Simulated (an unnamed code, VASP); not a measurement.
ScAl3N4: VASP beside the unnamed code

```xyz
8
Lattice="-3.2086 0.0000 0.0000 0.0000 5.6038 -0.0022 1.6043 -2.7999 -5.0387" Properties=species:S:1:pos:R:3 pbc="T T T"
Sc    0.0000    1.8540   -0.0961
Al   -1.6043    4.6846   -0.0461
Al   -1.6043    0.9182   -2.5975
Al    0.0000    3.7569   -2.5330
N    -1.6043   -0.9459   -2.9963
N     0.0000    1.8866   -3.0410
N    -1.6043    0.8349   -0.6222
N     0.0000    3.8269   -0.5329
```

Change from the starting cell: polar distortion scaled by 0.85.

Alike in both runs: task single point; functional r2SCAN; k mesh 8 × 6 × 8; no spin polarisation.

|  | VASP | unnamed code |
| --- | --- | --- |
| version | VASP 6.6.1 | unnamed code |
| potentials or method | VASP PAW PBE potentials, release 64 (Sc_sv, Al, N) | scalar-relativistic, plane waves, PAW |
| plane-wave cutoff (eV) | 520 | 500 |
| occupations | gaussian, width 0.01 eV | fixed |
| valence electrons in the cell | 40 | 40 |

The unnamed code gave:

* gap on the k mesh at the Fermi level (eV): 4.09
* least direct gap on the mesh (eV): 4.09
* pressure (GPa): 0.5
* traceless stress, the component that is largest in VASP (GPa): -6.05
* rms of the force components (eV/Å): 0.496

**Question.** Which values does VASP return?

**Answer.** gap on the k mesh at the Fermi level (eV): 4.13; least direct gap on the mesh (eV): 4.13; pressure (GPa): 0.7; traceless stress, the component that is largest in VASP (GPa): -6.22; rms of the force components (eV/Å): 0.522.

VASP's potentials were made for PBE, not for r2SCAN. Atom by atom the forces differ by 0.039 eV/Å (rms over components).

Run times:

- unnamed code: 7.8 s of wall time on 8 threads of an Intel Xeon 6975P-C (Granite Rapids), started by `dft run input.yaml --threads 8 --pin off --max-ram 22528MiB --backend cpu --events-out ev --progress --plain --runs-dir out`.

Each run was timed once on a host shared with other jobs, which can slow it. A run may also have computed things that aren't shown. The unnamed code was a development build.
